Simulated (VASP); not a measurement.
Set up this calculation in VASP 6.6.1, as the native input.

| Item | Value |
| --- | --- |
| Task | single point |
| Functional | PBE |
| Potentials or basis | VASP PAW PBE potentials, release 64 (Co, O) |
| Cutoff | 600 eV |
| k mesh | 2 × 2 × 2 |
| Occupations | fermi-dirac, width 0.1 eV |
| Spin | collinear spin, antiferromagnetic start |
| Starting moments | [-0.89, 0.89, 0.0, 0.01] μB |
| Hubbard terms | Co d U = 4.0 eV |
| Dipole correction | no |
| Further INCAR settings | ALGO = Normal; EDIFF = 1e-06; NBANDS = 27 |

The structure of CoO lies in POSCAR:

```
CoO
1.0
    4.2600000000      2.1300000000      2.1300000000
    2.1300000000      4.2600000000      2.1300000000
    2.1300000000      2.1300000000      4.2600000000
Co O
2 2
Direct
    0.0074438700     -0.0078135200      0.0037758700
    0.4945282000      0.5077814300      0.4922700900
    0.2560718600      0.2529016100      0.2557174800
    0.7579970600      0.7458354400      0.7474092400
```

One way to write it, as run:

INCAR

```
SYSTEM = CoO
  PREC = Accurate
  ENCUT = 600
  EDIFF = 1E-6
  ISMEAR = -1
  SIGMA = 0.1
  LREAL = .False.
  LASPH = .True.
  NELM = 200
  ALGO = Normal
  ISIF = 2
  LWAVE = .False.
  LCHARG = .False.
  ISPIN = 2
  MAGMOM = -0.89 0.89 0 0.01
  LORBIT = 11
  LMAXMIX = 4
  LDAU = .True.
  LDAUTYPE = 2
  LDAUL = 2 -1
  LDAUU = 4 0
  LDAUJ = 0 0
  LDAUPRINT = 1
  GGA = PE
  NBANDS = 27
  GGA_COMPAT = .False.
```

KPOINTS

```
Automatic mesh
0
Gamma
  2 2 2
  0 0 0
```

Potentials or basis: VASP PAW PBE potentials, release 64 (Co, O).

The run is started by

```sh
$ cat potpaw_PBE.64/Co/POTCAR potpaw_PBE.64/O/POTCAR > POTCAR
$ mpirun -np 1 vasp_std > vasp.out
```

Results of the run:

```json
{
  "Pressure": "2.2 GPa",
  "Largest force": "0.619 eV/Å",
  "Band gap on the k mesh": "2.40 eV",
  "Net moment": "0.00 μB per cell",
  "Site moments": "Co -2.65, +2.65; O -0.01, +0.01 μB",
  "Valence electrons inside the program's atomic spheres": "Co 7.86, 7.80; O 5.02, 5.03"
}
```

Caveat: the k points lie up to 1.22 Å⁻¹ apart.

It took 2.7 min on 1 thread of Intel Xeon 8481C, on a shared host, peak memory 0.32 GiB.
